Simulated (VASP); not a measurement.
# HoRh3 (P1) in VASP: density of states with PBE

Aim: the density of states of HoRh3 with PBE.

All numbers are computed with VASP 6.6.1; they aren't measurements. Logs are shortened: lines on timing, memory, paths and dates and some standing lists are left out, and cuts for length are marked.

**1. The cell of the first run**

The typed cell holds 4 atoms: a = 4.013 Å, b = 4.064 Å, c = 4.084 Å, α = 85.54°, β = 90.83°, γ = 90.43°.

**2. Density of states, PBE**

File POSCAR:

```
HoRh3
1.0
    4.0133250000     -0.0147010000     -0.0291990000
   -0.0147010000      4.0611120000      0.1585910000
   -0.0291990000      0.1585910000      4.0809270000
Ho Rh
1 3
Direct
    0.0027180000      0.9735210000      0.9942720000
    0.0139760000      0.5147520000      0.4975560000
    0.4914680000      0.0326820000      0.4726070000
    0.5048990000      0.4922060000      0.0014950000
```

File INCAR.step1:

```
  PREC = Accurate
  ENCUT = 520
  EDIFF = 1E-6
  ISMEAR = -1
  SIGMA = 0.1
  LREAL = F
  LASPH = T
  NELM = 100
  ALGO = Normal
  ISIF = 2
  LWAVE = F
  LCHARG = T
  LMAXMIX = 6
  GGA = PE
  NBANDS = 41
```

File KPOINTS.step1:

```
regular mesh
0
Gamma
  5 5 5
```

File INCAR.step2:

```
  PREC = Accurate
  ENCUT = 520
  EDIFF = 1E-6
  ISMEAR = -5
  SIGMA = 0.1
  LREAL = F
  LASPH = T
  NELM = 100
  ALGO = Normal
  ISIF = 2
  LWAVE = F
  LCHARG = F
  LMAXMIX = 6
  GGA = PE
  LORBIT = 11
  NBANDS = 41
  NEDOS = 2001
  ICHARG = 11
```

File KPOINTS.step2:

```
regular mesh
0
Gamma
  8 8 8
```

Potentials or basis: VASP PAW PBE potentials, release 64 (Ho, Rh_pv).

On the command line:

```console
> cat potpaw_PBE.64/Ho/POTCAR potpaw_PBE.64/Rh_pv/POTCAR > POTCAR
> cp INCAR.step1 INCAR
> cp KPOINTS.step1 KPOINTS
> mpirun -np 1 vasp_std > vasp.out
> cp INCAR.step2 INCAR
> cp KPOINTS.step2 KPOINTS
> mpirun -np 1 vasp_std > vasp.out
```

OUTCAR:

```text
PREC = Accurate
   ENCUT = 520
   EDIFF = 1E-6
   ISMEAR = -5
   LREAL = F
   LASPH = T
   NELM = 100
   ISIF = 2
   GGA = PE
   LORBIT = 11
   ICHARG = 11

 ion  position               nearest neighbor table
   1  0.003  0.974  0.994-   2 2.67   3 2.77   4 2.78   4 2.82   2 2.86   2 2.87   3 2.88   4 2.91
                             3 2.91   4 2.92   3 2.93   2 3.12
   2  0.014  0.515  0.498-   1 2.67   3 2.76   4 2.83   3 2.83   4 2.85   1 2.86   4 2.86   3 2.87
                             1 2.87   4 2.92   3 2.98   1 3.12
   3  0.491  0.033  0.473-   4 2.58   2 2.76   1 2.77   2 2.83   2 2.87   1 2.88   1 2.91   1 2.93
                             4 2.96   4 2.96   2 2.98   4 3.03
   4  0.505  0.492  0.001-   3 2.58   1 2.78   1 2.82   2 2.83   2 2.85   2 2.86   1 2.91   2 2.92
                             1 2.92   3 2.96   3 2.96   3 3.03

  LATTYP: Found a triclinic cell.
 ALAT       =     4.0841117598
 B/A-ratio  =     1.3547734506
 C/A-ratio  =     0.9827003711
 COS(alpha) =     0.0051940530
 COS(beta)  =     0.0145610101
 COS(gamma) =     0.6809705376

  Lattice vectors:

 A1 = (   0.0291990000,  -0.1585910000,  -4.0809270000)
 A2 = (   0.0144980000,   3.9025210000,  -3.9223360000)
 A3 = (   4.0133250000,  -0.0147010000,  -0.0291990000)

Analysis of symmetry for initial positions (statically):
=====================================================================
 Subroutine PRICEL returns:
 Original cell was already a primitive cell.

 Routine SETGRP: Setting up the symmetry group for a
 triclinic supercell.

 Subroutine GETGRP returns: Found  1 space group operations
 (whereof  1 operations were pure point group operations)
 out of a pool of  2 trial point group operations.

The static configuration has the point symmetry C_1 .

Analysis of symmetry for dynamics (positions and initial velocities):
=====================================================================
 Subroutine PRICEL returns:
 Original cell was already a primitive cell.

 Routine SETGRP: Setting up the symmetry group for a
 triclinic supercell.

 Subroutine GETGRP returns: Found  1 space group operations
 (whereof  1 operations were pure point group operations)
 out of a pool of  2 trial point group operations.

The dynamic configuration has the point symmetry C_1 .

 Subroutine INISYM returns: Found  1 space group operations
 (whereof  1 operations are pure point group operations),
 and found     1 'primitive' translations

----------------------------------------------------------------------------------------
[... 105 lines left out ...]
   ISIF   =      2    stress and relaxation
   ISYM   =      2    0-nonsym 1-usesym 2-fastsym
   POTIM  = 0.5000    time-step for ionic-motion
   TEBEG  =    0.0;   TEEND  =   0.0 temperature during run
   PSTRESS=    0.0 pullay stress
   NELECT =      66.0000    total number of electrons
   NUPDOWN=      -1.0000    fix difference up-down
   EMIN   =  10.00;   EMAX   =-10.00  energy-range for DOS
   EFERMI =   0.00;   METHOD = LEGACY
   ISMEAR =    -5;   SIGMA  =   0.10  broadening in eV -4-tet -1-fermi 0-gaus
   EFERMI_NEDOS =   21; number of points for ismear=-14 and -15
   IALGO  =     38    algorithm
   IMIX   =      4    mixing-type and parameters
     AMIX     =   0.40;   BMIX     =  1.00
     AMIX_MAG =   1.60;   BMIX_MAG =  1.00
  volume/ion in A,a.u.               =      16.60       112.04
  Fermi-wavevector in a.u.,A,eV,Ry     =   1.633738  3.087318 36.315318  2.669101
  Thomas-Fermi vector in A             =   2.725493
   LORBIT       =     11    0 simple, 1 ext, 2 COOP (PROOUT), +10 PAW based schemes
   GGA     = PE    functional components
   LHFCALC =     F    Hartree Fock is set to
   AEXX    =    0.0000 exact exchange contribution
   IVDW    =     0    specifies the selected vdW correction
   LEPSILON=     F    determine dielectric tensor
   LRPA    =     F    only Hartree local field effects (RPA)
 non-spin polarized calculation
 Fermi weights with tetrahedron method with Bloechl corrections
  energy-cutoff  :      520.00
  volume of cell :       66.41
 maximum number of plane-waves:      1807
 NGX is ok and might be reduce to    30

 number of electron      66.0000021 magnetization

 Free energy of the ion-electron system (eV)
  ---------------------------------------------------
  ext. energy  EPLUGINS =         0.00000000
  ---------------------------------------------------
  free energy    TOTEN  =       -26.76187932 eV

  energy without entropy =      -26.76187932  energy(sigma->0) =      -26.76187932

 E-fermi :   7.8645     XC(G=0): -12.9715

 val. band max:        7.8867382796   @ k =   0.3750   0.5000   0.5000
 cond. band min:       7.8401303993   @ k =  -0.3750   0.3750   0.3750
 fundamental gap:     -0.0466078803
 Fermi energy:         7.8644825619

 k-point     1 :       0.0000    0.0000    0.0000
  band No.  band energies     occupation
      1     -38.3072      2.00000
      2     -38.1932      2.00000
      3     -38.1758      2.00000
      4     -38.0378      2.00000
      5     -38.0190      2.00000
      6     -38.0000      2.00000
[... 1045 lines left out ...]
     40      11.9992      0.00000
     41      13.4813      0.00000

 [... further k-points ...]
[... 5 lines left out ...]
  --------------------------------------------------------------------------------------
  -------------------------------------------------------------------------------------
  Total      -12.9723984    -12.3292074    -11.4554726      0.0874680     -2.9972254      0.4558010
  in kB     -312.9751369   -297.4573590   -276.3774270      2.1102738    -72.3117651     10.9967618
  external PRESSURE =    -295.6033077 kB  Pullay stress =       0.0000000 kB

 VOLUME and BASIS-vectors are now :
 -----------------------------------------------------------------------------
  energy-cutoff  :      520.00
  volume of cell :       66.41
      direct lattice vectors                 reciprocal lattice vectors
     4.013325000 -0.014701000 -0.029199000     0.249185742  0.000833679  0.001750524
    -0.014701000  4.061112000  0.158591000     0.000833679  0.246615021 -0.009577868
    -0.029199000  0.158591000  4.080927000     0.001750524 -0.009577868  0.245427100

 POSITION                                       TOTAL-FORCE (eV/Angst)
 -----------------------------------------------------------------------------------
     -0.03244      4.11122      4.21186        -0.188793      0.986935     -0.502587
      0.03399      2.16917      2.11172        -0.136857     -0.525488      0.244193
      1.95814      0.20045      1.91951         0.317374     -0.639861      0.940425
      2.01904      1.99172      0.06942         0.008276      0.178413     -0.682030
 -----------------------------------------------------------------------------------
    total drift:                               -0.026579      0.076051     -0.050921

  FREE ENERGIE OF THE ION-ELECTRON SYSTEM (eV)
  ---------------------------------------------------
  free  energy   TOTEN  =       -26.7618793185 eV

  energy  without entropy=      -26.7618793185  energy(sigma->0) =      -26.76187932

 total charge

# of ion       s       p       d       f       tot
--------------------------------------------------
    1        2.104   5.761   0.568  10.623  19.055
    2        0.391   6.187   7.078   0.000  13.655
    3        0.397   6.190   7.077   0.000  13.664
    4        0.398   6.189   7.080   0.000  13.667
--------------------------------------------------
tot          3.289  24.326  21.803  10.623  60.041
```

OUTCAR.step1:

```text
PREC = Accurate
   ENCUT = 520
   EDIFF = 1E-6
   ISMEAR = -1
   LREAL = F
   LASPH = T
[... 1292 lines left out ...]
     -0.03244      4.11122      4.21186        -0.187731      0.947716     -0.514186
      0.03399      2.16917      2.11172        -0.186545     -0.548904      0.225863
      1.95814      0.20045      1.91951         0.361596     -0.630493      0.972447
      2.01904      1.99172      0.06942         0.012681      0.231681     -0.684123
 -----------------------------------------------------------------------------------
    total drift:                                0.000363      0.000817     -0.000987

  FREE ENERGIE OF THE ION-ELECTRON SYSTEM (eV)
  ---------------------------------------------------
  free  energy   TOTEN  =       -27.1818112932 eV

  energy  without entropy=      -26.4419181741  energy(sigma->0) =      -26.81186473
```

It took 6.7 min on 1 thread of Intel Xeon Platinum 8559C (Emerald Rapids), shared host; peak memory 0.66 GiB.

Results:

```
Valence electrons inside the program's atomic spheres : Ho 19.05; Rh 13.65, 13.66, 13.67
```

Levels at points of the mesh, in eV from the Fermi level:
| k point | band 31 | band 32 | band 33 | band 34 | band 35 | band 36 |
| --- | --- | --- | --- | --- | --- | --- |
| (0.00, 0.00, 0.00) | -0.11 | -0.05 | 0.39 | 0.87 | 0.90 | 0.94 |
| (0.50, 0.00, 0.00) | -0.13 | -0.10 | 0.03 | 0.07 | 0.08 | 0.26 |
| (0.00, 0.50, 0.00) | -0.09 | -0.07 | 0.04 | 0.07 | 0.09 | 0.30 |
| (0.50, 0.50, 0.00) | -0.13 | -0.12 | -0.10 | -0.08 | -0.02 | 0.04 |
| (0.00, 0.00, 0.50) | -0.10 | -0.07 | 0.05 | 0.05 | 0.06 | 0.27 |
| (0.50, 0.00, 0.50) | -0.12 | -0.10 | -0.10 | -0.04 | 0.00 | 0.03 |
| (0.00, 0.50, 0.50) | -0.13 | -0.11 | -0.10 | -0.06 | -0.05 | 0.07 |
| (0.50, 0.50, 0.50) | -0.17 | -0.15 | 0.23 | 0.57 | 0.77 | 1.10 |

Caveat: spin-orbit coupling is left out, which moves the levels of the heavy elements; without U or exact exchange the f levels are misplaced, which can close gaps and shift moments and volumes; tetrahedron occupations give inexact forces and stress in metals.
